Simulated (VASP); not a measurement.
Wanted: the native input for a VASP 6.6.1 run.

```
Task                   : single point
Functional             : PBE
Potentials or basis    : VASP PAW PBE potentials, release 64 (Mg, S, O)
Cutoff                 : 520 eV
k mesh                 : 2 × 6 × 6
Occupations            : gaussian, width 0.02 eV
Spin                   : no spin polarisation
Dipole correction      : no
Further INCAR settings : ALGO = Normal; EDIFF = 1e-07; NBANDS = 36
```

The structure of Mg3S2O lies in POSCAR:

```
Mg3S2O
1.0
   14.0593943547      0.0000000000      0.0000000000
    0.0000000000      2.6205151975      2.6231912755
    0.0000000000     -2.6205151975      2.6231912755
Mg S O
6 4 2
Direct
    0.3960729936      0.8325355380      0.3447128090
    0.8960729936      0.3447128090      0.8325355380
    0.6039270064      0.3447128090      0.8325355380
    0.1039270064      0.8325355380      0.3447128090
    0.7500000000      0.8449913815      0.1366522150
    0.2500000000      0.1366522150      0.8449913815
    0.5874203336      0.8461756654      0.3566964372
    0.0874203336      0.3566964372      0.8461756654
    0.4125796664      0.3566964372      0.8461756654
    0.9125796664      0.8461756654      0.3566964372
    0.7500000000      0.3453956328      0.9126161492
    0.2500000000      0.9126161492      0.3453956328
```

One way to write it, as run:

INCAR

```
PREC = Accurate ; ENCUT = 520
EDIFF = 1E-7 ; ISMEAR = 0
SIGMA = 0.02 ; LREAL = False
LASPH = True ; NELM = 60
ALGO = Normal ; ISIF = 2
LWAVE = False ; LCHARG = False
GGA = PE ; NBANDS = 36
```

KPOINTS

```
Automatic mesh
0
Gamma
  2 6 6
```

Potentials or basis: VASP PAW PBE potentials, release 64 (Mg, S, O).

Command:

```sh
$ cat potpaw_PBE.64/Mg/POTCAR potpaw_PBE.64/S/POTCAR potpaw_PBE.64/O/POTCAR > POTCAR
$ mpirun -np 1 vasp_std > vasp.out
```

Results of the run:

```yaml
Pressure: -0.3 GPa
Largest_force: 0.012 eV/Å
Band_gap_on_the_k_mesh: 3.26 eV
```

It took 2 min on 1 thread of Intel(R) Xeon(R) 6975P-C (Granite Rapids), with other jobs on the host, peak memory 0.36 GiB.
